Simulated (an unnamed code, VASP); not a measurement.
## P2Se2O in VASP and in the unnamed code

```
P Se O
1.0
     4.78831    0.00000    0.00000
    -2.39415    4.14679    0.00000
     0.00000    0.00000    4.26942
P Se O
2 2 1
Direct
  0.66667 0.33333 0.75575
  0.66667 0.33333 0.24425
  0.00000 0.00000 0.50000
  0.33333 0.66667 0.50000
  0.00000 0.00000 0.00000
```

Alike in both runs: functional PBE; dispersion D3(BJ); k mesh 6 × 6 × 4; occupations gaussian, width 0.1 eV; collinear spin.

The unnamed code relaxed the structure, and its values are those at the end. VASP's run is a single point on that final structure, the one shown.

```csv
,VASP,unnamed code
version,VASP 6.6.1,unnamed code
potentials or method,"VASP PAW PBE potentials, release 64 (P, Se, O)","scalar-relativistic, plane waves, PAW"
plane-wave cutoff (eV),520,420
valence electrons in the cell,28,48
```

The unnamed code gave:

| Quantity | Value |
| --- | --- |
| gap on the k mesh at the Fermi level (eV) | none |
| pressure (GPa) | 0.3 |
| rms of the force components (eV/Å) | 0.007 |
| net moment per atom (μB) | 0.00 |

Q: Estimate VASP's values.

A: gap on the k mesh at the Fermi level (eV): none; pressure (GPa): 0.2; rms of the force components (eV/Å): 0.013; net moment per atom (μB): 0.00.

A gap of «none» marks a metal or a gap that the smearing closes. VASP's potentials hold 28 valence electrons a cell and the unnamed code's 48, so a difference there can come from the potentials and not from the codes. The unnamed code's warnings: seeded moment not kept.

The k mesh is coarse, so the values compare programs but aren't converged.

Time and hardware:

- unnamed code: 216 s of wall time on 1 thread of an Intel Xeon at 2.7 GHz, started by `dft run input.yaml --threads 1 --pin off --max-ram 2560MiB --backend cpu --events-out ev --progress --plain --runs-dir out`.

Each time is that of a single run on a shared host, so it is rough. The unnamed code's time covers its whole relaxation, of 13 steps. The unnamed code was a development build.
